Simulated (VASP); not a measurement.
A run of VASP 6.6.1 is set up as follows.

The input POSCAR:

```
Re
1.0
    0.0000000000      1.9352312552      1.9352312552
    1.9352312552      0.0000000000      1.9352312552
    1.9352312552      1.9352312552      0.0000000000
Re
1
Direct
    0.0000000000      0.0000000000      0.0000000000
```

File INCAR.step1:

```
  PREC = Accurate
  ENCUT = 410
  EDIFF = 1E-5
  ISMEAR = 1
  SIGMA = 0.01
  LREAL = F
  LASPH = T
  NELM = 120
  ALGO = Normal
  ISIF = 2
  LWAVE = T
  LCHARG = F
  NBANDS = 14
  GGA = PE
  GGA_COMPAT = F
```

INCAR.step2

```
  PREC = Accurate
  ENCUT = 410
  EDIFF = 1E-6
  ISMEAR = 1
  SIGMA = 0.01
  LREAL = F
  LASPH = T
  NELM = 120
  ALGO = Normal
  ISIF = 2
  LWAVE = F
  LCHARG = F
  GGA = B3
  LHFCALC = T
  AEXX = 0.2
  AGGAX = 0.72
  AGGAC = 0.81
  ALDAC = 0.19
  PRECFOCK = Normal
  IVDW = 13
  NBANDS = 14
  ISTART = 1
  GGA_COMPAT = F
```

File KPOINTS:

```
Automatic mesh
0
Gamma
  8 8 8
```

Potentials or basis: VASP PAW PBE potentials, release 64 (Re_sv_GW).

Command:

```console
$ cat potpaw_PBE.64/Re_sv_GW/POTCAR > POTCAR
$ cp INCAR.step1 INCAR
$ mpirun -np 1 vasp_std > vasp.out
$ cp INCAR.step2 INCAR
$ mpirun -np 1 vasp_std > vasp.out
```

Q: Predict the band gap on the k mesh.

A: Zero (an odd number of electrons rules out a gap without spin polarisation).

Q: What does it give for the pressure?

A: -0.3 GPa.

Caveat: the dispersion term is far too large for a dense solid, which distorts pressure and volume; the PAW data sets were made with another functional, which shifts forces and pressure a little; spin-orbit coupling is left out, which moves the levels of the heavy elements.

The B3LYP+D4 single point behind this took 21 min (wall time) on one MPI rank of AMD EPYC 9R45 (Zen 5). The host was shared with other jobs, which can slow a run.
